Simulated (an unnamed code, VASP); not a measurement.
**Two plane-wave programs on ZrS**

```xyz
2
Lattice="0.0000 2.5303 2.5303 2.5303 0.0000 2.5303 2.5303 2.5303 0.0000" Properties=species:S:1:pos:R:3 pbc="T T T"
Zr    0.0000    0.0000    0.0000
S     2.5303    2.5303    2.5303
```

Alike in both runs: task single point; functional PBEsol; k mesh 14 × 14 × 14; occupations gaussian, width 0.1 eV; no spin polarisation.

```csv
,VASP,unnamed code
version,VASP 6.6.1,unnamed code
potentials or method,"VASP PAW PBE potentials, release 64 (Zr_sv, S), cutoff 520 eV","scalar-relativistic, plane waves, PAW"
valence electrons in the cell,18,18
```

The unnamed code gave:

```
gap on the k mesh at the Fermi level (eV) : none
pressure (GPa)                            : 10.5
```

Problem. What did VASP give for the same quantities?

Solution. gap on the k mesh at the Fermi level (eV): none; pressure (GPa): 10.8.

VASP's potentials were made for PBE, not for PBEsol. A gap of «none» marks a metal or a gap that the smearing closes. With one functional, cell and mesh, what is left measures potentials, basis and numerics.

Time and hardware:

|  | VASP | unnamed code |
| --- | --- | --- |
| wall time | not given | 5.4 s |
| run on | 1 core | 1 thread |
| processor | Intel Xeon Platinum 8559C (Emerald Rapids) | Intel Xeon Platinum 8259CL (Skylake/Cascade Lake) |
| launch command | `mpirun -np 1 vasp_std > vasp.out` | `dft run input.yaml --threads 1 --pin off --max-ram 2560MiB --backend cpu --events-out ev --progress --plain --runs-dir out` |

Each time is that of a single run on a host shared with other jobs, which can slow it. A time includes anything else that the run computed. The unnamed code was a development build. These times show the scale of the cost.
